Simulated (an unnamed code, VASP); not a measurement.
## Two plane-wave programs on B

```
B
1.0
     5.23449    0.00000    0.00000
     0.00000    4.51275    0.00000
     0.00000    0.00000    3.03580
B
8
Direct
  0.41676 0.00000 0.74845
  0.08324 0.00000 0.74845
  0.58324 0.00000 0.25155
  0.91676 0.00000 0.25155
  0.00000 0.32166 0.00000
  0.50000 0.67834 0.00000
  0.00000 0.67834 0.00000
  0.50000 0.32166 0.00000
```

Alike in both runs: task relaxation of cell and atoms; functional PBE; k mesh 8 × 8 × 12; occupations gaussian, width 0.1 eV; no spin polarisation.

|  | VASP | unnamed code |
| --- | --- | --- |
| version | VASP 6.6.1 | unnamed code |
| potentials or method | VASP PAW PBE potentials, release 64 (B) | scalar-relativistic, plane waves, PAW |
| plane-wave cutoff (eV) | 600 | 420 |
| valence electrons in the cell | 24 | 24 |

The unnamed code gave:

- gap on the k mesh at the Fermi level, each at its own relaxed structure (eV): none
- relaxed volume (Å³/atom): 8.97
- relaxed length of the cell vector where the two differ most in proportion (Å): 3.028

**Question.** Estimate VASP's values.

**Answer.** gap on the k mesh at the Fermi level, each at its own relaxed structure (eV): none; relaxed volume (Å³/atom): 8.97; relaxed length of the cell vector where the two differ most in proportion (Å): 3.030.

A gap of «none» marks a metal or a gap that the smearing closes.

Cost of the runs:

- unnamed code: 97 s of wall time on 1 thread of an Arm Neoverse V1, started by `dft run input.yaml --threads 1 --pin off --max-ram 2560MiB --backend cpu --events-out ev --progress --plain --runs-dir out`.

Each time is that of a single run on a shared host, so it is rough. The unnamed code's time covers its whole relaxation, of 7 steps. The unnamed code was a development build. These times show the scale of the cost.
